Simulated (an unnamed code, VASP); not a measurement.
**WC: VASP beside the unnamed code**

File POSCAR:

```
WC
1.0
    0.0000000000      2.2108061772      2.2108061772
    2.2108061772      0.0000000000      2.2108061772
    2.2108061772      2.2108061772      0.0000000000
W C
1 1
Direct
    0.0000000000      0.0000000000      0.0000000000
    0.5000000000      0.5000000000      0.5000000000
```

The input INCAR.step1:

```
ALGO = Normal
EDIFF = 1E-5
ENCUT = 1430
GGA = PE
GGA_COMPAT = F
ISMEAR = -1
LASPH = T
LCHARG = F
LREAL = F
LWAVE = T
NBANDS = 16
NELM = 120
PREC = Accurate
SIGMA = 0.1
```

Contents of INCAR.step2:

```
ALGO = Normal
EDIFF = 1E-6
ENCUT = 1430
GGA_COMPAT = F
ISIF = 2
ISMEAR = -1
ISTART = 1
LASPH = T
LCHARG = T
LELF = T
LMIXTAU = T
LREAL = F
LVHAR = T
LWAVE = F
METAGGA = R2SCAN
NBANDS = 16
NELM = 120
PREC = Accurate
SIGMA = 0.1
```

KPOINTS

```
k-points
0
Gamma
  11 11 11
```

Input for the unnamed code:

```yaml
crystal:
  lattice:
    - [0.0, 2.210806177187967, 2.210806177187967]
    - [2.210806177187967, 0.0, 2.210806177187967]
    - [2.210806177187967, 2.210806177187967, 0.0]
  atoms:
    - { symbol: W, position: [0.0, 0.0, 0.0] }
    - { symbol: C, position: [0.5, 0.5, 0.5] }
basis:
  ecutwfc: 600.0
kpoints:
  mp_grid:
    grid: [11, 11, 11]
hamiltonian:
  xc: r2scan
scf:
  occupations:
    method: fermi_dirac
    width: 0.1
output:
  stress: true
```

Alike in both runs: task single point; functional r2SCAN; k mesh 11 × 11 × 11; occupations fermi-dirac, width 0.1 eV; no spin polarisation.

|  | VASP | unnamed code |
| --- | --- | --- |
| version | VASP 6.6.1 | unnamed code |
| potentials or method | VASP PAW PBE potentials, release 64 (W_sv, C_h), cutoff 1430 eV | plane waves, PAW |
| valence electrons in the cell | 18 | 18 |

```tsv
	VASP	unnamed code	unnamed code less VASP
pressure (GPa)	-12.0	-13.4	-1.36
```

VASP's potentials were made for PBE, not for r2SCAN. With one functional, cell and mesh, what is left measures potentials, basis and numerics.

Spin-orbit coupling is off throughout.

Cost of the runs:

- unnamed code: 3.8 s of wall time on 1 thread of an Arm Neoverse V2.

Each time is that of a single run on a shared host, so it is rough. A run may also have computed things that aren't shown. The unnamed code was a development build.
